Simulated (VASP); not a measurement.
The system is Co.

```
Co
1.0
     2.42715    0.00000    0.00000
    -1.21357    2.10197    0.00000
     0.00000    0.00000    3.91265
Co
2
Direct
  0.33333 0.66667 0.25000
  0.66667 0.33333 0.75000
```

Program: VASP 6.6.1. Alike in all runs: task single point; level r2SCAN; potentials or basis VASP PAW PBE potentials, release 64 (Co); no spin polarisation; cell as given; cutoff (eV) 660.

Order these runs on this cell by their pressure, lowest first.
A. k mesh 7 × 7 × 4; smearing fermi-dirac 0.1 eV
B. k mesh 5 × 5 × 3; smearing fermi-dirac 0.1 eV
C. k mesh 2 × 2 × 2; smearing fermi-dirac 0.1 eV
D. k mesh 15 × 15 × 8; smearing fermi-dirac 0.3 eV

A (-0.7 GPa), B (1.3 GPa), D (4.8 GPa), C (15.8 GPa).

Caveats: some runs use coarse meshes; the PAW data sets were made with another functional, which shifts forces and pressure a little; the run has no spin polarisation; the cell stands under pressure (at least some runs); so wide a smearing shifts energies and pressures (at least some runs).

Cost: 4 timed runs behind this (r2SCAN single point; inputs of 2 atoms) needed 20 s to 2.4 min of wall time each, on one MPI rank of Intel Xeon (Emerald Rapids) or Intel Xeon 8481C. Launch command: `mpirun -np 1 vasp_std > vasp.out`. The hosts were shared, so the times are rough.
